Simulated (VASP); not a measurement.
# Y: single point with PBEsol

Crystal: Y.

```xyz
2
Lattice="2.4387 2.4387 0.0000 -2.4387 2.4387 0.0000 0.0000 0.0000 4.8774" Properties=species:S:1:pos:R:3 pbc="T T T"
Y     0.0000    0.0000    0.0000
Y     0.0000    2.4387    2.4387
```

This cell differs from its parent crystal: equal strain along all axes, cell held: -2.0 %.

```
Program             : VASP 6.6.1
Task                : single point
Functional          : PBEsol
Potentials or basis : VASP PAW PBE potentials, release 64 (Y_sv)
Cutoff              : 520 eV
k mesh              : 14 × 14 × 10
Occupations         : gaussian, width 0.1 eV
Spin                : no spin polarisation
```

```
Pressure               : 2.6 GPa
Band gap on the k mesh : zero (bands 11 and 12 overlap by 2.12 eV)
```

Levels at points of the mesh, in eV from the Fermi level:
| k point | band 8 | band 9 | band 10 | band 11 | band 12 | band 13 | band 14 | band 15 |
| --- | --- | --- | --- | --- | --- | --- | --- | --- |
| (0.00, 0.00, 0.00) | -21.93 | -4.93 | -2.03 | -1.11 | 1.90 | 1.90 | 1.90 | 2.64 |
| (0.50, 0.00, 0.00) | -22.04 | -1.51 | -1.51 | 0.35 | 0.35 | 0.59 | 0.59 | 2.80 |
| (0.50, 0.50, 0.00) | -22.23 | -2.03 | -2.03 | -1.11 | -1.11 | 2.64 | 2.64 | 5.93 |
| (0.00, 0.00, 0.50) | -22.08 | -2.95 | -2.95 | 0.06 | 0.06 | 1.89 | 1.89 | 3.26 |
| (0.50, 0.00, 0.50) | -22.04 | -2.14 | -2.14 | 1.01 | 1.01 | 1.69 | 1.69 | 1.69 |
| (0.50, 0.50, 0.50) | -22.24 | -0.90 | -0.90 | 0.32 | 0.32 | 0.32 | 0.32 | 2.89 |

Run time: 110 s on 1 thread of Intel(R) Xeon(R) 6975P-C (Granite Rapids), with other jobs on the host, peak memory 0.34 GiB.

Caveat: the cell differs from its parent crystal (equal strain along all axes, cell held: -2.0 %); the PAW data sets were made with another functional, which shifts forces and pressure a little.
